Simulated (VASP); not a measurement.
A run of VASP 6.6.1 is set up as follows.

Contents of INCAR:

```
SYSTEM = GaAs
ALGO = Normal ; EDIFF = 1E-6
ENCUT = 500 ; GGA = PE
GGA_COMPAT = .FALSE. ; ISIF = 2
ISMEAR = 0 ; LASPH = .TRUE.
LCHARG = .TRUE. ; LELF = .TRUE.
LREAL = .FALSE. ; LVHAR = .TRUE.
LWAVE = .FALSE. ; NBANDS = 16
NELM = 120 ; PREC = Accurate
SIGMA = 0.1
```

Contents of KPOINTS:

```
k-points
0
G
  6 6 6
  0 0 0
```

The input POSCAR:

```
GaAs
1.0
    0.0000000000      2.8350000000      2.8350000000
    2.8350000000      0.0000000000      2.8350000000
    2.8350000000      2.8350000000      0.0000000000
Ga As
1 1
Direct
    0.0000000000      0.0000000000      0.0000000000
    0.2500000000      0.2500000000      0.2500000000
```

Potentials or basis: VASP PAW PBE potentials, release 64 (Ga_d, As).

Run with:

```console
$ cat potpaw_PBE.64/Ga_d/POTCAR potpaw_PBE.64/As/POTCAR > POTCAR
$ mpirun -np 1 vasp_std > vasp.out
```

(1) Predict the band gap on the k mesh.

(2) Predict the pressure.

## Answers

(1) 0.45 eV.

(2) 2.8 GPa.

Caveat: semilocal functionals underestimate gaps, and a narrow one can read as zero.

Timing: the PBE single point behind this (2 atoms in its input) took 13 s on one MPI rank of Intel Xeon 8481C. The host was shared with other jobs, which can slow a run.
